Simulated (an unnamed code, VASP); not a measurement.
HPbNO4: VASP beside the unnamed code

```
H Pb N O
1.0
     4.19923    0.11117    0.16817
     1.91600    3.89132    0.12568
     1.76085    1.25259    6.37266
H Pb N O
1 1 1 4
Direct
  0.89145 0.68202 0.62796
  0.14426 0.92872 0.88352
  0.25670 0.28861 0.30171
  0.83108 0.65056 0.78405
  0.38694 0.22380 0.11295
  0.31104 0.03576 0.45856
  0.07726 0.60633 0.32275
```

Alike in both runs: task relaxation of cell and atoms; functional PBEsol; k mesh 4 × 4 × 3; occupations fermi-dirac, width 0.05 eV; no spin polarisation.

```csv
,VASP,unnamed code
version,VASP 6.6.1,unnamed code
potentials or method,"VASP PAW PBE potentials, release 64 (H, Pb_d, N, O), cutoff 600 eV",all-electron PAW datasets made for the crystal
```

```csv
,VASP,unnamed code,unnamed code less VASP
relaxed volume (Å³/atom),13.43,13.55,+0.122
relaxed length of the cell vector where the two differ most in proportion (Å),4.121,4.147,+0.0255
```

VASP's potentials were made for PBE, not for PBEsol. The unnamed code ran all-electron here, and VASP with PAW potentials.

The k mesh is coarse, so the values compare programs but aren't converged. Neither program's run includes spin-orbit coupling. Noted on VASP's run: the standard files for N, O and F lose accuracy on very short bonds. Noted on the unnamed code's run: the k mesh is thin for a metal, which can move the energy by tens of meV per atom.

Run times:

- unnamed code: 98 s of wall time on 8 threads of an Intel Xeon Platinum 8488C (Sapphire Rapids), started by `dft run input.yaml --threads 8 --pin off --max-ram 24576MiB --backend cpu --events-out ev --progress --plain --runs-dir out`.

Each run was timed once on a shared host, so it is rough. The unnamed code's time covers its whole relaxation, of 10 steps. The unnamed code was a development build. These times show the scale of the cost.
